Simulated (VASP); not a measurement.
Mg5Zn3O8, 96 atoms in the cell. The typed cell holds 96 atoms: a = 9.785 Å, b = 11.316 Å, c = 10.276 Å, α = 90.00°, β = 90.00°, γ = 90.00°. 

* Program: VASP 6.6.1
* Task: single point
* Functional: HSE06
* Potentials or basis: VASP PAW PBE potentials, release 64 (Mg, Zn, O)
* Cutoff: 520 eV
* k mesh: 1 × 1 × 1, shifted
* Occupations: fermi-dirac, width 0.05 eV
* Spin: no spin polarisation
* Dipole correction: no
* Grid for exact exchange (PRECFOCK): Fast
* Further INCAR settings: LREAL = Auto; ALGO = Normal; EDIFF = 1e-06; NBANDS = 336; ISYM = -1
* Share of exact exchange: 0.25
* Screening parameter: 0.2079 1/Å

Potentials or basis: VASP PAW PBE potentials, release 64 (Mg, Zn, O).

Launch:

```console
$ cat potpaw_PBE.64/Mg/POTCAR potpaw_PBE.64/Zn/POTCAR potpaw_PBE.64/O/POTCAR > POTCAR
$ cp INCAR.step1 INCAR
$ mpirun -np 4 vasp_std > vasp.out
$ cp INCAR.step2 INCAR
$ mpirun -np 4 vasp_std > vasp.out
```

Hardware: 4 MPI ranks on Intel(R) Xeon(R) 6975P-C (Granite Rapids), on a shared host.

How long does it take, and how much memory?

It took 21 min on 4 MPI ranks on Intel(R) Xeon(R) 6975P-C (Granite Rapids) (shared host), peak memory 1 GiB a rank. Counts: k points 1.
